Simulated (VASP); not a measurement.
Write the native input for VASP 6.6.1 that does the following.

```yaml
Task: single point
Functional: PBEsol
Dispersion: D3(BJ)
Potentials_or_basis: VASP PAW PBE potentials, release 64 (S, Ta_pv)
Cutoff: 400 eV
k_mesh: 12 × 12 × 1
Occupations: gaussian, width 0.04 eV
Spin: no spin polarisation
Dipole_correction: yes
Further_INCAR_settings: ALGO = Normal; EDIFF = 1e-06; NBANDS = 18; NELMDL = -8
```

The structure of TaS2 lies in POSCAR:

```
TaS2
1.0
    3.2277827232      0.0000000000      0.0000000000
   -1.6138913616      2.7953418362      0.0000000000
    0.0000000000      0.0000000000     24.5200000000
S Ta
2 1
Direct
    0.6666666667      0.3333333333      0.3160428094
    0.6666666667      0.3333333333      0.4446196683
    0.3333333333      0.6666666667      0.3804580376
```

The input as run:

INCAR

```
  ALGO = Normal
  DIPOL = 0.5 0.5 0.380
  EDIFF = 1E-6
  ENCUT = 400
  GGA = PS
  GGA_COMPAT = False
  IDIPOL = 3
  ISIF = 2
  ISMEAR = 0
  IVDW = 12
  LASPH = True
  LCHARG = True
  LDIPOL = True
  LELF = True
  LREAL = False
  LVACPOTAV = True
  LVHAR = True
  LWAVE = False
  NBANDS = 18
  NELM = 120
  NELMDL = -8
  PREC = Accurate
  SIGMA = 0.04
```

KPOINTS

```
k-points
0
Gamma
  12 12 1
```

Potentials or basis: VASP PAW PBE potentials, release 64 (S, Ta_pv).

The run is started by

```bash
$ cat potpaw_PBE.64/S/POTCAR potpaw_PBE.64/Ta_pv/POTCAR > POTCAR
$ mpirun -np 1 vasp_std > vasp.out
```

Results of the run:

```json
{"Largest force": "0.085 eV/Å", "Band gap on the k mesh": "zero (an odd number of electrons rules out a gap without spin polarisation)", "Dispersion energy per atom": "-0.246 eV", "Work function of the upper face": "5.92 eV", "Work function of the lower face": "5.94 eV"}
```

Caveat: the PAW data sets were made with another functional, which shifts forces and pressure a little; spin-orbit coupling is left out, which moves the levels of the heavy elements.

Wall time 120 s on 1 thread of Intel(R) Xeon(R) Platinum 8259CL CPU @ 2.50GHz (Skylake/Cascade Lake) (shared host), peak memory 0.29 GiB.
